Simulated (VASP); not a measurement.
# CdPbS3 (R3c) in VASP: a series of runs, part 2 of 2

VASP 6.6.1. Earlier steps stand in the parts before.

### 3 Single point, r2SCAN+rVV10

This run uses another cell than the first one, of 23.56 Å³/atom.

POSCAR

```
CdPbS3
1.0
    3.3690834662      1.9451412445      5.9926512775
   -3.3690834662      1.9451412445      5.9926512775
    0.0000000000     -3.8902824939      5.9926512759
Cd Pb S
2 2 6
Direct
    0.7003023779      0.7003023779      0.7003023779
    0.2003023779      0.2003023779      0.2003023779
    0.9855930921      0.9855930921      0.9855930921
    0.4855930921      0.4855930921      0.4855930921
    0.7997231338      0.3925896946      0.0932927016
    0.0932927016      0.7997231338      0.3925896946
    0.3925896946      0.0932927016      0.7997231338
    0.8925896946      0.2997231338      0.5932927016
    0.2997231338      0.5932927016      0.8925896946
    0.5932927016      0.8925896946      0.2997231338
```

INCAR.step1

```
SYSTEM = CdPbS3
ALGO = Normal
EDIFF = 1E-5
ENCUT = 550
GGA = PE
GGA_COMPAT = .False.
ISMEAR = -1
LASPH = .True.
LCHARG = .False.
LREAL = .False.
LWAVE = .True.
NBANDS = 55
NELM = 120
PREC = Accurate
SIGMA = 0.03
```

INCAR.step2

```
SYSTEM = CdPbS3
ALGO = Normal
BPARAM = 11.95
CPARAM = 0.0093
EDIFF = 1E-6
ENCUT = 550
GGA_COMPAT = .False.
ISIF = 2
ISMEAR = -1
ISTART = 1
IVDW_NL = 2
LASPH = .True.
LCHARG = .True.
LELF = .True.
LMIXTAU = .True.
LREAL = .False.
LUSE_VDW = .True.
LVHAR = .True.
LWAVE = .False.
METAGGA = R2SCAN
NBANDS = 55
NELM = 120
PREC = Accurate
SIGMA = 0.03
```

KPOINTS

```
k-points
0
Gamma
  4 4 4
  0 0 0
```

Potentials or basis: VASP PAW PBE potentials, release 64 (Cd, Pb_d, S).

The run is started by

```
$ cat potpaw_PBE.64/Cd/POTCAR potpaw_PBE.64/Pb_d/POTCAR potpaw_PBE.64/S/POTCAR > POTCAR
$ cp INCAR.step1 INCAR
$ mpirun -np 1 vasp_std > vasp.out
$ cp INCAR.step2 INCAR
$ mpirun -np 1 vasp_std > vasp.out
```

OUTCAR:

```text
SYSTEM = CdPbS3
   BPARAM = 11.95
   EDIFF = 1E-6
   ENCUT = 550
   ISIF = 2
   ISMEAR = -1
   ISTART = 1
   IVDW_NL = 2
   LASPH = .True.
   LREAL = .False.
   METAGGA = R2SCAN
   NELM = 120
   PREC = Accurate

 ion  position               nearest neighbor table
   1  0.700  0.700  0.700-   5 2.62   7 2.62   6 2.62  10 2.75   8 2.75   9 2.75   4 3.86
   2  0.200  0.200  0.200-   8 2.62  10 2.62   9 2.62   7 2.75   5 2.75   6 2.75   3 3.86
   3  0.986  0.986  0.986-   8 2.60   9 2.60  10 2.60   6 2.81   5 2.81   7 2.81   2 3.86
   4  0.486  0.486  0.486-   5 2.60   6 2.60   7 2.60   9 2.81   8 2.81  10 2.81   1 3.86
   5  0.800  0.393  0.093-   4 2.60   1 2.62   2 2.75   3 2.81
   6  0.093  0.800  0.393-   4 2.60   1 2.62   2 2.75   3 2.81
   7  0.393  0.093  0.800-   4 2.60   1 2.62   2 2.75   3 2.81
   8  0.893  0.300  0.593-   3 2.60   2 2.62   1 2.75   4 2.81
   9  0.300  0.593  0.893-   3 2.60   2 2.62   1 2.75   4 2.81
  10  0.593  0.893  0.300-   3 2.60   2 2.62   1 2.75   4 2.81

  LATTYP: Found a trigonal (rhomboedric) cell.
 ALAT       =     7.1446600477
[... 199 lines left out ...]
      1     -13.9478      2.00000
      2     -13.9478      2.00000
      3     -13.8315      2.00000
      4     -13.8315      2.00000
      5     -13.7531      2.00000
      6     -13.7282      2.00000
[... 743 lines left out ...]
     54       9.2326      0.00000
     55      11.1927      0.00000

------------------------ aborting loop because EDIFF is reached ----------------------------------------

  FORCE on cell =-STRESS in cart. coord.  units (eV):
  Direction    XX          YY          ZZ          XY          YZ          ZX
  --------------------------------------------------------------------------------------
  -------------------------------------------------------------------------------------
  Total        0.4190468      0.4190468      0.3988486      0.0000000      0.0000000      0.0000000
  in kB        2.8493117      2.8493117      2.7119737      0.0000000      0.0000000      0.0000000
  external PRESSURE =       2.8035324 kB  Pullay stress =       0.0000000 kB

 VOLUME and BASIS-vectors are now :
 -----------------------------------------------------------------------------
  energy-cutoff  :      550.00
  volume of cell :      235.63
      direct lattice vectors                 reciprocal lattice vectors
     3.369083466  1.945141245  5.992651278     0.148408315  0.085683581  0.055623683
    -3.369083466  1.945141245  5.992651278    -0.148408315  0.085683581  0.055623683
     0.000000000 -3.890282494  5.992651276     0.000000000 -0.171367161  0.055623683

 POSITION                                       TOTAL-FORCE (eV/Angst)
 -----------------------------------------------------------------------------------
      0.00000     -0.00000     12.59000        -0.000000     -0.000000      0.011229
      0.00000     -0.00000      3.60103        -0.000000     -0.000000      0.011229
      0.00000     -0.00000     17.71895        -0.000000      0.000000     -0.022172
      0.00000     -0.00000      8.72997        -0.000000      0.000000     -0.022172
      1.37167      1.95628      7.70419        -0.001201     -0.021648      0.003648
     -2.38002      0.20976      7.70419         0.019349      0.009784      0.003648
      1.00836     -2.16604      7.70419        -0.018147      0.011864      0.003648
      1.99742      0.01114     10.70051         0.001201     -0.021648      0.003648
     -0.98906     -1.73538     10.70051        -0.019349      0.009784      0.003648
     -1.00836      1.72424     10.70051         0.018147      0.011864      0.003648
 -----------------------------------------------------------------------------------
    total drift:                                0.000000      0.000000      0.000770

  FREE ENERGIE OF THE ION-ELECTRON SYSTEM (eV)
  ---------------------------------------------------
  free  energy   TOTEN  =      -201.5334686729 eV

  energy  without entropy=     -201.5301378891  energy(sigma->0) =     -201.53180328
```

OSZICAR.step1:

```text
N       E                     dE             d eps       ncg     rms          rms(c)
DAV:   1     0.913550314417E+03    0.91355E+03   -0.40828E+04  1430   0.168E+03
DAV:   2     0.862942511262E+02   -0.82726E+03   -0.79413E+03  1479   0.435E+02
DAV:   3    -0.302079570352E+02   -0.11650E+03   -0.11351E+03  1823   0.171E+02
DAV:   4    -0.366599888969E+02   -0.64520E+01   -0.63835E+01  1676   0.403E+01
DAV:   5    -0.370009426891E+02   -0.34095E+00   -0.34056E+00  2204   0.101E+01    0.151E+01
DAV:   6    -0.349484277220E+02    0.20525E+01   -0.42138E+00  2000   0.178E+01    0.116E+01
DAV:   7    -0.349161370295E+02    0.32291E-01   -0.16701E+00  1820   0.516E+00    0.534E+00
DAV:   8    -0.349146792436E+02    0.14578E-02   -0.21290E-01  1834   0.373E+00    0.947E-01
DAV:   9    -0.349124330029E+02    0.22462E-02   -0.37000E-02  1908   0.202E+00    0.277E-01
DAV:  10    -0.349120771155E+02    0.35589E-03   -0.33089E-03  1787   0.509E-01    0.965E-02
DAV:  11    -0.349123142904E+02   -0.23717E-03   -0.12901E-03  1884   0.190E-01    0.791E-02
DAV:  12    -0.349122554727E+02    0.58818E-04   -0.24254E-04  1620   0.116E-01    0.343E-02
DAV:  13    -0.349122627869E+02   -0.73142E-05   -0.61947E-05  1548   0.324E-02
   1 F= -.34912263E+02 E0= -.34910626E+02  d E =-.327370E-02
```

Wall time 28 min (1 thread of Oxide Virtual Turin-like, shared host); peak memory 1.1 GiB.

Results:

```
Free energy            : -201.5335 eV
Pressure               : 0.3 GPa
Largest force          : 0.022 eV/Å
Band gap on the k mesh : zero (filled and empty bands touch)
```

Forces in eV/Å, atoms in the order of the input:
```
Cd   0.000  0.000  0.011
Cd   0.000  0.000  0.011
Pb   0.000  0.000 -0.022
Pb   0.000  0.000 -0.022
S   -0.001 -0.022  0.004
S    0.019  0.010  0.004
S   -0.018  0.012  0.004
S    0.001 -0.022  0.004
S   -0.019  0.010  0.004
S    0.018  0.012  0.004
```

Levels at points of the mesh, in eV from the Fermi level:
```tsv
k point	band 42	band 43	band 44	band 45	band 46	band 47
(0.00, 0.00, 0.00)	-0.57	-0.20	-0.05	-0.05	1.79	3.04
(0.50, 0.00, 0.00)	-0.89	-0.27	-0.27	0.82	0.82	4.12
(0.50, 0.50, 0.00)	-0.80	-0.32	-0.11	0.86	1.25	3.70
(0.50, 0.50, 0.50)	-0.38	-0.38	-0.38	0.81	0.81	3.94
```

Caveat: semilocal functionals underestimate gaps, and a narrow one can read as zero; the PAW data sets were made with another functional, which shifts forces and pressure a little; spin-orbit coupling is left out, which moves the levels of the heavy elements.
